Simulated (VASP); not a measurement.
Here is a VASP 6.6.1 calculation.

The input POSCAR:

```
Cu2O
1.0
    4.2036194952      0.0000000000      0.0000000000
    0.0000000000      4.2036194952      0.0000000000
    0.0000000000      0.0000000000      4.3194894659
Cu O
4 2
Direct
    0.2500000000      0.2500000000      0.7500000000
    0.7500000000      0.2500000000      0.2500000000
    0.2500000000      0.7500000000      0.2500000000
    0.7500000000      0.7500000000      0.7500000000
    0.5000000000      0.5000000000      0.5000000000
    0.0000000000      0.0000000000      0.0000000000
```

File INCAR.step1:

```
PREC = Accurate ; ENCUT = 660
ISMEAR = 0 ; SIGMA = 0.01
LREAL = F ; LASPH = T
NELM = 120 ; NBANDS = 37
GGA = PE ; ALGO = Normal
EDIFF = 1E-5 ; LWAVE = T
LCHARG = F ; GGA_COMPAT = F
```

The input INCAR.step2:

```
PREC = Accurate ; ENCUT = 660
EDIFF = 1E-6 ; ISMEAR = 0
SIGMA = 0.01 ; LREAL = F
LASPH = T ; NELM = 120
ALGO = Normal ; ISIF = 2
LWAVE = F ; LCHARG = F
METAGGA = R2SCAN ; LMIXTAU = T
NBANDS = 37 ; ISTART = 1
GGA_COMPAT = F
```

KPOINTS

```
regular mesh
0
Gamma
  6 6 6
```

Potentials or basis: VASP PAW PBE potentials, release 64 (Cu, O).

The run is started by

```bash
$ cat potpaw_PBE.64/Cu/POTCAR potpaw_PBE.64/O/POTCAR > POTCAR
$ cp INCAR.step1 INCAR
$ mpirun -np 1 vasp_std > vasp.out
$ cp INCAR.step2 INCAR
$ mpirun -np 1 vasp_std > vasp.out
```

(1) Estimate the band gap on the k mesh.

(2) Predict the pressure.

Results:

(1) 0.77 eV.

(2) 1.2 GPa.

Caveat: the cell differs from its parent crystal (epitaxial xy strain -1.0%); the PAW data sets were made with another functional, which shifts forces and pressure a little.

Run time: the r2SCAN single point behind this (6 atoms in its input) took 9.9 min of wall time on one MPI rank of Intel Xeon 8259CL. The host was shared with other jobs.
